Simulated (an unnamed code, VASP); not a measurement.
Si5PdW: VASP beside the unnamed code

```
Si Pd W
1.0
     5.52134   -6.23742    0.00000
     5.52134    6.23742    0.00000
     0.00000    0.00000    3.07526
Si Pd W
10 2 2
Direct
  0.50000 0.50000 0.00000
  0.69962 0.94110 0.00000
  0.94110 0.69962 0.00000
  0.05890 0.30038 0.00000
  0.30038 0.05890 0.00000
  0.00000 0.00000 0.00000
  0.42936 0.79495 0.00000
  0.20505 0.57064 0.00000
  0.57064 0.20505 0.00000
  0.79495 0.42936 0.00000
  0.31729 0.31729 0.50000
  0.68271 0.68271 0.50000
  0.81877 0.18123 0.50000
  0.18123 0.81877 0.50000
```

Alike in both runs: functional PBE; k mesh 4 × 4 × 12; occupations gaussian, width 0.1 eV; no spin polarisation.

The unnamed code relaxed the structure, and its values are those at the end. VASP's run is a single point on that final structure, the one shown.

|  | VASP | unnamed code |
| --- | --- | --- |
| version | VASP 6.6.1 | unnamed code |
| potentials or method | VASP PAW PBE potentials, release 64 (Si, Pd, W_sv) | scalar-relativistic, plane waves, PAW |
| plane-wave cutoff (eV) | 520 | 420 |
| valence electrons in the cell | 88 | 104 |

The unnamed code gave:

```
gap on the k mesh at the Fermi level (eV) : none
pressure (GPa)                            : 0.0
rms of the force components (eV/Å)        : 0.001
```

Question: What did VASP give for the same quantities?

Answer: gap on the k mesh at the Fermi level (eV): none; pressure (GPa): 0.0; rms of the force components (eV/Å): 0.005.

A gap of «none» marks a metal or a gap that the smearing closes. VASP's potentials hold 88 valence electrons a cell and the unnamed code's 104, so a difference there can come from the potentials and not from the codes.

Neither program's run includes spin-orbit coupling.

Cost of the runs:

- unnamed code: 13 min of wall time on 1 thread of an Intel Xeon at 2.7 GHz, started by `dft run input.yaml --threads 1 --pin off --max-ram 2560MiB --backend cpu --events-out ev --progress --plain --runs-dir out`.

Each run was timed once on a shared host, so it is rough. The unnamed code's time covers its whole relaxation, of 13 steps. The unnamed code was a development build. These times show the scale of the cost.
